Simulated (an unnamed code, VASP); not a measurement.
## MnS in VASP and in the unnamed code

Contents of INCAR:

```
SYSTEM = MnS
PREC = Accurate
ENCUT = 520
EDIFF = 1E-6
ISMEAR = -1
SIGMA = 0.05
LREAL = .False.
LASPH = .True.
NELM = 150
ALGO = Normal
ISIF = 2
LWAVE = .False.
LCHARG = .True.
ISPIN = 2
MAGMOM = 4 0
LORBIT = 11
LMAXMIX = 4
GGA = PE
ALDAC = 0.0
AGGAC = 0.0
LELF = .True.
LVHAR = .True.
NBANDS = 20
```

Contents of KPOINTS:

```
regular mesh
0
Gamma
  9 9 9
  0 0 0
```

Contents of POSCAR:

```
MnS
1.0
    0.0000000000      2.6217488470      2.6217488470
    2.6217488470      0.0000000000      2.6217488470
    2.6217488470      2.6217488470      0.0000000000
Mn S
1 1
Direct
    0.0000000000      0.0000000000      0.0000000000
    0.5000000000      0.5000000000      0.5000000000
```

input.yaml

```yaml
crystal:
  lattice:
    - [0.0, 2.621748847, 2.621748847]
    - [2.621748847, 0.0, 2.621748847]
    - [2.621748847, 2.621748847, 0.0]
  atoms:
    - { symbol: Mn, position: [0.0, 0.0, 0.0], spin: 4.0 }
    - { symbol: S, position: [0.5, 0.5, 0.5] }
hamiltonian:
  xc: { exchange: pbe, correlation: none }
  pseudopotentials: { kind: paw }
magnetization:
  spin_polarized: true
kpoints:
  mp_grid: { grid: [9, 9, 9] }
scf:
  occupations: { method: fermi_dirac, width: 0.05 }
output:
  forces: true
  stress: true
  eigenvalues: true
```

Alike in both runs: task single point; functional PBE exchange alone; k mesh 9 × 9 × 9; occupations fermi-dirac, width 0.05 eV; collinear spin.

|  | VASP | unnamed code |
| --- | --- | --- |
| version | VASP 6.6.1 | unnamed code |
| potentials or method | VASP PAW PBE potentials, release 64 (Mn_pv, S) | unnamed-code PAW |
| plane-wave cutoff (eV) | 520 | 420 |
| valence electrons in the cell | 19 | 21 |

|  | VASP | unnamed code | unnamed code less VASP |
| --- | --- | --- | --- |
| gap on the k mesh at the Fermi level (eV) | none | none | - |
| pressure (GPa) | 11.0 | 11.2 | +0.13 |
| net moment per atom (μB) | 2.44 | 2.44 | 0.000 |
| size of the moment on the site where the two differ most (μB) | 4.41 | 4.36 | -0.044 |

VASP's potentials were made for PBE, not for PBE exchange alone. Site moments also hang on the region over which each program counts them. A gap of «none» marks a metal or a gap that the smearing closes. VASP's potentials hold 19 valence electrons a cell and the unnamed code's 21, so a difference there can come from the potentials and not from the codes.

Time and hardware:

- unnamed code: 2.2 s of wall time on 2 threads of an Arm Neoverse V1, started by `dft run input.yaml --threads 2 --pin off --max-ram 5120MiB --backend cpu --events-out ev --progress --plain --runs-dir out`.

Each run was timed once on a shared host, so it is rough. A run may also have computed things that aren't shown. The unnamed code was a development build. These times show the scale of the cost.
